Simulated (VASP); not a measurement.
# GaAs (F-43m) in VASP: single point with LDA

Aim: the single point of GaAs with LDA.

Everything below comes from runs of VASP 6.6.1. Logs are shortened: lines on timing, memory, paths and dates and some standing lists are left out, and cuts for length are marked.

## 1. The cell of the first run

It takes space group F-43m (No. 216, cubic). Conventional cell: a = 5.654 Å, b = 5.654 Å, c = 5.654 Å, α = 90.00°, β = 90.00°, γ = 90.00°. Within 3.2 Å of Ga (site symmetry -43m) lie 4 As at 2.45 Å. As (site symmetry -43m) has 4 Ga at 2.45 Å within 3.2 Å.

## 2. Single point, LDA

INCAR

```
SYSTEM = GaAs
ALGO     = Normal         ! electronic algorithm
EDIFF    = 1E-6           ! SCF threshold, eV
ENCUT    = 500            ! plane-wave cutoff, eV
GGA_COMPAT= .FALSE.      
ISIF     = 2              ! what is computed and relaxed
ISMEAR   = 0              ! smearing method
LASPH    = .TRUE.         ! aspherical terms in the spheres
LCHARG   = .FALSE.        ! write CHGCAR
LREAL    = .FALSE.        ! projectors in reciprocal space
LWAVE    = .FALSE.        ! write WAVECAR
NBANDS   = 16             ! bands
NELM     = 120            ! most SCF steps
PREC     = Accurate       ! precision mode
SIGMA    = 0.1            ! smearing width, eV
```

KPOINTS

```
k-points
0
G
  6 6 6
  0 0 0
```

POSCAR

```
GaAs
1.0
    0.0000000000      2.8268500000      2.8268500000
    2.8268500000      0.0000000000      2.8268500000
    2.8268500000      2.8268500000      0.0000000000
Ga As
1 1
Direct
    0.0000000000      0.0000000000      0.0000000000
    0.7500000000      0.7500000000      0.7500000000
```

Potentials or basis: VASP PAW LDA potentials, release 64 (Ga_d, As).

Started as:

```bash
> cat potpaw_LDA.64/Ga_d/POTCAR potpaw_LDA.64/As/POTCAR > POTCAR
> mpirun -np 1 vasp_std > vasp.out
```

OUTCAR:

```text
SYSTEM = GaAs
   EDIFF = 1E-6
   ENCUT = 500
   ISIF = 2
   ISMEAR = 0
   LASPH = .TRUE.
   LREAL = .FALSE.
   NELM = 120
   PREC = Accurate

 ion  position               nearest neighbor table
   1  0.000  0.000  0.000-   2 2.45   2 2.45   2 2.45   2 2.45
   2  0.750  0.750  0.750-   1 2.45   1 2.45   1 2.45   1 2.45

  LATTYP: Found a face centered cubic cell.
 ALAT       =     5.6537000000

  Lattice vectors:

 A1 = (   0.0000000000,   2.8268500000,   2.8268500000)
 A2 = (   2.8268500000,   0.0000000000,   2.8268500000)
 A3 = (   2.8268500000,   2.8268500000,   0.0000000000)

Analysis of symmetry for initial positions (statically):
=====================================================================
 Subroutine PRICEL returns:
 Original cell was already a primitive cell.

 Routine SETGRP: Setting up the symmetry group for a
 face centered cubic supercell.

 Subroutine GETGRP returns: Found 24 space group operations
 (whereof 24 operations were pure point group operations)
 out of a pool of 48 trial point group operations.

The static configuration has the point symmetry T_d .

Analysis of symmetry for dynamics (positions and initial velocities):
=====================================================================
 Subroutine PRICEL returns:
 Original cell was already a primitive cell.

 Routine SETGRP: Setting up the symmetry group for a
 face centered cubic supercell.

 Subroutine GETGRP returns: Found 24 space group operations
 (whereof 24 operations were pure point group operations)
 out of a pool of 48 trial point group operations.

The dynamic configuration has the point symmetry T_d .

 Subroutine INISYM returns: Found 24 space group operations
 (whereof 24 operations are pure point group operations),
 and found     1 'primitive' translations

----------------------------------------------------------------------------------------

                                     Primitive cell

  volume of cell :      45.1792

  direct lattice vectors                    reciprocal lattice vectors
     0.000000000  2.826850000  2.826850000    -0.176875321  0.176875321  0.176875321
     2.826850000  0.000000000  2.826850000     0.176875321 -0.176875321  0.176875321
     2.826850000  2.826850000  0.000000000     0.176875321  0.176875321 -0.176875321

  length of vectors
     3.997769609  3.997769609  3.997769609     0.306357042  0.306357042  0.306357042

  position of ions in fractional coordinates (direct lattice)
     0.000000000  0.000000000  0.000000000
     0.750000000  0.750000000  0.750000000

  ion indices of the primitive-cell ions
   primitive index   ion index
                 1           1
                 2           2

----------------------------------------------------------------------------------------

 KPOINTS: k-points

Automatic generation of k-mesh.
 Grid dimensions read from file:
 generate k-points for:    6    6    6

 Generating k-lattice:

  Cartesian coordinates                     Fractional coordinates (reciprocal lattice)
    -0.029479220  0.029479220  0.029479220     0.166666667  0.000000000  0.000000000
     0.029479220 -0.029479220  0.029479220     0.000000000  0.166666667  0.000000000
     0.029479220  0.029479220 -0.029479220     0.000000000  0.000000000  0.166666667

  Length of vectors
     0.051059507  0.051059507  0.051059507

  Shift w.r.t. Gamma in fractional coordinates (k-lattice)
     0.000000000  0.000000000  0.000000000

 Subroutine IBZKPT returns following result:
 ===========================================

 Found     16 irreducible k-points:

 Following reciprocal coordinates:
            Coordinates               Weight
  0.000000  0.000000  0.000000      1.000000
  0.166667  0.000000  0.000000      8.000000
  0.333333  0.000000  0.000000      8.000000
  0.500000  0.000000  0.000000      4.000000
  0.166667  0.166667  0.000000      6.000000
  0.333333  0.166667  0.000000     24.000000
[... 8 lines left out ...]
 -0.333333  0.333333  0.166667     24.000000
 -0.333333  0.500000  0.166667     12.000000
   k-points           NKPTS =     16   k-points in BZ     NKDIM =     16   number of bands    NBANDS=     16
   number of dos      NEDOS =    301   number of ions     NIONS =      2
   total plane-waves  NPLWV =  27000
   dimension x,y,z NGX =    30 NGY =   30 NGZ =   30
   dimension x,y,z NGXF=    60 NGYF=   60 NGZF=   60
   ions per type =               1   1
   NGX,Y,Z   is equivalent  to a cutoff of  12.48, 12.48, 12.48 a.u.
   NGXF,Y,Z  is equivalent  to a cutoff of  24.95, 24.95, 24.95 a.u.
 SYSTEM =  GaAs
   PREC   = accura    normal or accurate (medium, high low for compatibility)
   ISTART =      0    job   : 0-new  1-cont  2-samecut
   ICHARG =      2    charge: 1-file 2-atom 10-const
   ISPIN  =      1    spin polarized calculation?
   LNONCOLLINEAR =      F non collinear calculations
   LSORBIT =      F    spin-orbit coupling
   LASPH  =      T    aspherical Exc in radial PAW
   ENCUT  =  500.0 eV  36.75 Ry    6.06 a.u.   7.29  7.29  7.29*2*pi/ulx,y,z
   NELM   =    120;   NELMIN=  2; NELMDL= -5     # of ELM steps
   EDIFF  = 0.1E-05   stopping-criterion for ELM
   LREAL  =      F    real-space projection
   EDIFFG = 0.1E-04   stopping-criterion for IOM
   NSW    =      0    number of steps for IOM
   IBRION =     -1    ionic relax: 0-MD 1-quasi-New 2-CG
   NFREE  =      0    steps in history (QN), initial steepest desc. (CG)
   ISIF   =      2    stress and relaxation
   ISYM   =      2    0-nonsym 1-usesym 2-fastsym
   POTIM  = 0.5000    time-step for ionic-motion
   TEBEG  =    0.0;   TEEND  =   0.0 temperature during run
   PSTRESS=    0.0 pullay stress
   NELECT =      18.0000    total number of electrons
   NUPDOWN=      -1.0000    fix difference up-down
   EMIN   =  10.00;   EMAX   =-10.00  energy-range for DOS
   EFERMI =   0.00;   METHOD = LEGACY
   ISMEAR =     0;   SIGMA  =   0.10  broadening in eV -4-tet -1-fermi 0-gaus
   EFERMI_NEDOS =   21; number of points for ismear=-14 and -15
   IALGO  =     38    algorithm
   IMIX   =      4    mixing-type and parameters
     AMIX     =   0.40;   BMIX     =  1.00
     AMIX_MAG =   1.60;   BMIX_MAG =  1.00
  volume/ion in A,a.u.               =      22.59       152.44
  Fermi-wavevector in a.u.,A,eV,Ry     =   1.204628  2.276417 19.743799  1.451128
  Thomas-Fermi vector in A             =   2.340347
   LORBIT       =      0    0 simple, 1 ext, 2 COOP (PROOUT), +10 PAW based schemes
   GGA     = CA    functional components
   LHFCALC =     F    Hartree Fock is set to
   AEXX    =    0.0000 exact exchange contribution
   IVDW    =     0    specifies the selected vdW correction
   LEPSILON=     F    determine dielectric tensor
   LRPA    =     F    only Hartree local field effects (RPA)
 non-spin polarized calculation
 Gauss-broadening in eV      SIGMA  =   0.10
  energy-cutoff  :      500.00
  volume of cell :       45.18
 maximum number of plane-waves:      1167
 NGX is ok and might be reduce to    30

 number of electron      17.9999995 magnetization

 Free energy of the ion-electron system (eV)
  ---------------------------------------------------
  ext. energy  EPLUGINS =         0.00000000
  ---------------------------------------------------
  free energy    TOTEN  =        -9.60959299 eV

  energy without entropy =       -9.60953235  energy(sigma->0) =       -9.60956267

 E-fermi :   3.9890     XC(G=0):  -9.9097

 val. band max:        3.8105905778   @ k =   0.0000   0.0000   0.0000
 cond. band min:       4.1382419281   @ k =   0.0000   0.0000   0.0000
 fundamental gap:      0.3276513503
 Fermi energy:         3.9890349612

 k-point     1 :       0.0000    0.0000    0.0000
  band No.  band energies     occupation
      1     -11.1311      2.00000
      2     -11.1311      2.00000
      3     -11.1311      2.00000
      4     -11.0534      2.00000
      5     -11.0534      2.00000
      6      -8.9549      2.00000
[... 8 lines left out ...]
     15      13.9741      0.00000
     16      13.9741      0.00000

 k-point     2 :       0.1667    0.0000    0.0000
  band No.  band energies     occupation
      1     -11.1525      2.00000
      2     -11.1253      2.00000
      3     -11.1253      2.00000
      4     -11.0536      2.00000
      5     -11.0536      2.00000
      6      -8.6354      2.00000
[... 8 lines left out ...]
     15      12.8334      0.00000
     16      12.8334      0.00000

 k-point     3 :       0.3333    0.0000    0.0000
  band No.  band energies     occupation
      1     -11.1902      2.00000
      2     -11.1157      2.00000
      3     -11.1157      2.00000
      4     -11.0518      2.00000
      5     -11.0518      2.00000
      6      -7.8083      2.00000
[... 8 lines left out ...]
     15      13.4425      0.00000
     16      13.4425      0.00000

 k-point     4 :       0.5000    0.0000    0.0000
  band No.  band energies     occupation
      1     -11.2073      2.00000
      2     -11.1121      2.00000
      3     -11.1121      2.00000
      4     -11.0496      2.00000
      5     -11.0496      2.00000
      6      -7.1897      2.00000
[... 8 lines left out ...]
     15      15.6197      0.00000
     16      15.6197      0.00000
[... 172 lines left out ...]
 k-point    14 :       0.5000    0.3333    0.1667
  band No.  band energies     occupation
      1     -11.2132      2.00000
      2     -11.1046      2.00000
      3     -11.0977      2.00000
      4     -11.0637      2.00000
      5     -11.0475      2.00000
      6      -7.1447      2.00000
[... 8 lines left out ...]
     15      14.8177      0.00000
     16      16.8007      0.00000

 k-point    15 :      -0.3333    0.3333    0.1667
  band No.  band energies     occupation
      1     -11.2204      2.00000
      2     -11.1041      2.00000
      3     -11.0929      2.00000
      4     -11.0613      2.00000
      5     -11.0499      2.00000
      6      -6.6382      2.00000
[... 8 lines left out ...]
     15      15.8691      0.00000
     16      16.4752      0.00000

 k-point    16 :      -0.3333    0.5000    0.1667
  band No.  band energies     occupation
      1     -11.2292      2.00000
      2     -11.0962      2.00000
      3     -11.0868      2.00000
      4     -11.0682      2.00000
      5     -11.0464      2.00000
      6      -6.4043      2.00000
[... 8 lines left out ...]
     15      15.9567      0.00000
     16      17.0353      0.00000

------------------------ aborting loop because EDIFF is reached ----------------------------------------

  FORCE on cell =-STRESS in cart. coord.  units (eV):
  Direction    XX          YY          ZZ          XY          YZ          ZX
  --------------------------------------------------------------------------------------
  -------------------------------------------------------------------------------------
  Total       -0.4638660     -0.4638660     -0.4638660      0.0000000      0.0000000     -0.0000000
  in kB      -16.4499600    -16.4499600    -16.4499600      0.0000000      0.0000000     -0.0000000
  external PRESSURE =     -16.4499600 kB  Pullay stress =       0.0000000 kB

 VOLUME and BASIS-vectors are now :
 -----------------------------------------------------------------------------
  energy-cutoff  :      500.00
  volume of cell :       45.18
      direct lattice vectors                 reciprocal lattice vectors
     0.000000000  2.826850000  2.826850000    -0.176875321  0.176875321  0.176875321
     2.826850000  0.000000000  2.826850000     0.176875321 -0.176875321  0.176875321
     2.826850000  2.826850000  0.000000000     0.176875321  0.176875321 -0.176875321

 POSITION                                       TOTAL-FORCE (eV/Angst)
 -----------------------------------------------------------------------------------
      0.00000      0.00000      0.00000         0.000000      0.000000      0.000000
      4.24027      4.24027      4.24027        -0.000000     -0.000000     -0.000000
 -----------------------------------------------------------------------------------
    total drift:                                0.000000      0.000000      0.000000

  FREE ENERGIE OF THE ION-ELECTRON SYSTEM (eV)
  ---------------------------------------------------
  free  energy   TOTEN  =        -9.6095929877 eV

  energy  without entropy=       -9.6095323481  energy(sigma->0) =       -9.60956267
```

Run time: 10 s. Hardware: 1 thread of Intel Xeon (Emerald Rapids), shared host; peak memory 0.15 GiB.

What came out:

| Quantity | Value |
| --- | --- |
| Free energy | -9.6096 eV |
| Pressure | -1.6 GPa |
| Band gap on the k mesh | 0.33 eV |

Caveat: semilocal functionals underestimate gaps, and a narrow one can read as zero.
